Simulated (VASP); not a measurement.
**Rh: single point with r2SCAN**

The system is Rh.

```
Rh
1.0
     0.00000    1.91683    1.91683
     1.91683    0.00000    1.91683
     1.91683    1.91683    0.00000
Rh
1
Direct
  0.00000 0.00000 0.00000
```

```
Program             : VASP 6.6.1
Task                : single point
Functional          : r2SCAN
Potentials or basis : VASP PAW PBE potentials, release 64 (Rh_sv_GW)
Cutoff              : 680 eV
k mesh              : 18 × 18 × 18
Occupations         : gaussian, width 0.05 eV
Spin                : no spin polarisation
```

```yaml
Pressure: -7.0 GPa
Band_gap_on_the_k_mesh: zero (an odd number of electrons rules out a gap without spin polarisation)
```

Levels at points of the mesh, in eV from the Fermi level:
```
           k point  band 5  band 6  band 7  band 8  band 9  band 10  band 11  band 12
(0.00, 0.00, 0.00)   -7.98   -3.06   -3.06   -3.06   -1.05    -1.05    16.48    22.00
(0.50, 0.00, 0.00)   -6.12   -3.17   -3.17    0.55    0.55     0.92     8.83    16.09
(0.50, 0.50, 0.00)   -6.31   -5.95    0.47    0.99    0.99     3.44    12.56    13.80
```

Run time: 65 s on 1 thread of Intel(R) Xeon(R) 6975P-C (Granite Rapids), with other jobs on the host, peak memory 0.21 GiB.

Caveat: the cell stands under tension; the PAW data sets were made with another functional, which shifts forces and pressure a little.
